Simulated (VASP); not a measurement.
Wanted: the native input for a VASP 6.6.1 run.

```
Task                   : single point
Functional             : PBE
Potentials or basis    : VASP PAW PBE potentials, release 64 (Cm, P)
Cutoff                 : 520 eV
k mesh                 : 10 × 10 × 10
Occupations            : gaussian, width 0.05 eV
Spin                   : collinear spin
Starting moments       : [7.42, 0.0] μB
Dipole correction      : no
Further INCAR settings : ALGO = Normal; EDIFF = 1e-06; NBANDS = 22
```

The structure of CmP lies in POSCAR:

```
CmP
1.0
    3.6119681966      0.0000000000      0.0000000000
    0.0000000000      3.6119681966      0.0000000000
    0.0000000000      0.0000000000      3.6119681966
Cm P
1 1
Direct
    0.0000000000      0.0000000000      0.0000000000
    0.5000000000      0.5000000000      0.5000000000
```

The input as run:

INCAR

```
SYSTEM = CmP
PREC     = Accurate       ! precision mode
ENCUT    = 520            ! plane-wave cutoff, eV
EDIFF    = 1E-6           ! SCF threshold, eV
ISMEAR   = 0              ! smearing method
SIGMA    = 0.05           ! smearing width, eV
LREAL    = .FALSE.        ! projectors in reciprocal space
LASPH    = .TRUE.         ! aspherical terms in the spheres
NELM     = 150            ! most SCF steps
ALGO     = Normal         ! electronic algorithm
ISIF     = 2              ! what is computed and relaxed
LWAVE    = .FALSE.        ! write WAVECAR
LCHARG   = .FALSE.        ! write CHGCAR
ISPIN    = 2              ! spin polarisation
MAGMOM   = 7.42 0         ! initial moments
LORBIT   = 11             ! projections on sites
LMAXMIX  = 6              ! l up to which the mixer works
GGA      = PE             ! functional
NBANDS   = 22             ! bands
```

KPOINTS

```
regular mesh
0
G
  10 10 10
  0 0 0
```

Potentials or basis: VASP PAW PBE potentials, release 64 (Cm, P).

Launch:

```console
$ cat potpaw_PBE.64/Cm/POTCAR potpaw_PBE.64/P/POTCAR > POTCAR
$ mpirun -np 1 vasp_std > vasp.out
```

Results of the run:

```
Pressure                                              : -6.7 GPa
Band gap on the k mesh                                : zero (filled and empty bands overlap)
Net moment                                            : 6.99 μB per cell
Site moments                                          : Cm +6.76; P -0.10 μB
Valence electrons inside the program's atomic spheres : Cm 16.11; P 2.48
```

Caveat: the magnetic or orbital state may not be the lowest; the cell stands under tension; spin-orbit coupling is left out, which moves the levels of the heavy elements.

Run time: 92 s on 1 thread of Intel(R) Xeon(R) 6975P-C (Granite Rapids) (shared host), peak memory 0.25 GiB.
